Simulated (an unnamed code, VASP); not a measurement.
**Sc5Te in VASP and in the unnamed code**

```
Sc Te
1.0
     3.78680    0.00000    0.00000
     0.00000    3.78680    0.00000
     0.00000    0.00000   10.04213
Sc Te
5 1
Cartesian
  1.8934 1.8934 3.3438
  1.8934 1.8934 6.6983
  0.0000 0.0000 1.5828
  0.0000 0.0000 8.4593
  0.0000 0.0000 5.0211
  1.8934 1.8934 0.0000
```

Change from the starting cell: relaxed end of: species swapped into the Hf5Pb type (P4/mmm, No. 123).

Alike in both runs: task relaxation of cell and atoms; functional PBE; k mesh 10 × 10 × 4; occupations gaussian, width 0.1 eV; no spin polarisation.

|  | VASP | unnamed code |
| --- | --- | --- |
| version | VASP 6.6.1 | unnamed code |
| potentials or method | VASP PAW PBE potentials, release 64 (Sc_sv, Te) | scalar-relativistic, plane waves, PAW |
| plane-wave cutoff (eV) | 600 | 420 |
| valence electrons in the cell | 61 | 71 |

VASP gave:

* gap on the k mesh at the Fermi level, each at its own relaxed structure (eV): none
* relaxed volume (Å³/atom): 24.05
* relaxed length of the cell vector where the two differ most in proportion (Å): 3.789

Problem. Which values does the unnamed code return?

Solution. gap on the k mesh at the Fermi level, each at its own relaxed structure (eV): none; relaxed volume (Å³/atom): 24.00; relaxed length of the cell vector where the two differ most in proportion (Å): 3.787.

A gap of «none» marks a metal or a gap that the smearing closes. VASP's potentials hold 61 valence electrons a cell and the unnamed code's 71, so a difference there can come from the potentials and not from the codes.

Spin-orbit coupling is off throughout.

How long it took:

|  | VASP | unnamed code |
| --- | --- | --- |
| wall time | not given | 16 s |
| run on | 1 core | 4 threads |
| processor | Intel Xeon 8259CL | Arm Neoverse V2 |
| launch command | `mpirun -np 1 vasp_std > vasp.out` | `dft run input.yaml --threads 4 --pin off --max-ram 8192MiB --backend cpu --events-out ev --progress --plain --runs-dir out` |

Each run was timed once on a shared host, so it is rough. The unnamed code's time covers its whole relaxation, of 2 steps. The unnamed code was a development build. These times show the scale of the cost.
